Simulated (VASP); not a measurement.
Wanted: the native input for a VASP 6.6.1 run.

```
Task                   : single point
Functional             : PBE
Potentials or basis    : VASP PAW PBE potentials, release 64 (Co)
Cutoff                 : 520 eV
k mesh                 : 6 × 6 × 6
Occupations            : gaussian, width 0.1 eV
Spin                   : no spin polarisation
Dipole correction      : no
Further INCAR settings : ALGO = Normal; EDIFF = 1e-06; NBANDS = 20
```

The structure of Co lies in POSCAR:

```
Co
1.0
    3.9003844285      0.0000000000      0.0000000000
   -1.9501922142      3.3778319996      0.0000000000
    0.0000000000      0.0000000000      2.4028136001
Co
3
Direct
    0.3333334139      0.0000000000      0.1666666667
    0.0000000000      0.3333334139      0.8333333333
    0.6666665861      0.6666665861      0.5000000000
```

This isn't the form of Co at room conditions, which is hcp.

These files were run (other wordings do the same):

INCAR

```
PREC = Accurate
ENCUT = 520
EDIFF = 1E-6
ISMEAR = 0
SIGMA = 0.1
LREAL = F
LASPH = T
NELM = 80
ALGO = Normal
ISIF = 2
LWAVE = F
LCHARG = F
GGA = PE
NBANDS = 20
```

KPOINTS

```
Automatic mesh
0
Gamma
  6 6 6
```

Potentials or basis: VASP PAW PBE potentials, release 64 (Co).

Run with:

```console
$ cat potpaw_PBE.64/Co/POTCAR > POTCAR
$ mpirun -np 1 vasp_std > vasp.out
```

Results of the run:

* Pressure: -0.6 GPa
* Band gap on the k mesh: zero (an odd number of electrons rules out a gap without spin polarisation)

Caveat: the k points lie up to 0.44 Å⁻¹ apart, too coarse for converged energies and pressures of a metal; the run has no spin polarisation.

Wall time 28 s on 1 thread of Intel Xeon 8259CL, on a shared host, peak memory 0.15 GiB.
